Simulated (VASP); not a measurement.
A run of VASP 6.6.1 is set up as follows.

File INCAR:

```
SYSTEM = Fe
  PREC = Accurate
  ENCUT = 520
  EDIFF = 1E-6
  ISMEAR = -1
  SIGMA = 0.08
  LREAL = .FALSE.
  LASPH = .TRUE.
  NELM = 80
  ALGO = Normal
  ISIF = 2
  LWAVE = .FALSE.
  LCHARG = .TRUE.
  GGA = PE
  LELF = .TRUE.
  LVHAR = .TRUE.
  NBANDS = 15
```

File KPOINTS:

```
Automatic mesh
0
G
  17 17 10
  0 0 0
```

Contents of POSCAR:

```
Fe
1.0
    2.3854744336      0.0000000000      0.0000000000
   -1.1927372168      2.0658814596      0.0000000000
    0.0000000000      0.0000000000      3.8419344700
Fe
2
Direct
    0.3333333333      0.6666666667      0.2500000000
    0.6666666667      0.3333333333      0.7500000000
```

Potentials or basis: VASP PAW PBE potentials, release 64 (Fe).

Command:

```sh
$ cat potpaw_PBE.64/Fe/POTCAR > POTCAR
$ mpirun -np 1 vasp_std > vasp.out
```

Predict the pressure.

24.9 GPa.

Predict the band gap on the k mesh.

zero (band 8 reaches 8.77 eV, above the bottom of band 9 at 6.71 eV).

Stress tensor (GPa, compression positive):
```
27.96  0.00  0.00
 0.00 27.96  0.00
 0.00  0.00 18.67
```

Caveat: the cell differs from its parent crystal (equal xx and yy strain of -2 %); the run has no spin polarisation. Spin polarisation is off, so any magnetic state and its effect on volume and gap are missing.

Cost: the PBE single point behind this (2 atoms in its input) took 33 s of wall time on one MPI rank of Intel Xeon Platinum 8488C (Sapphire Rapids). The host was shared with other jobs.
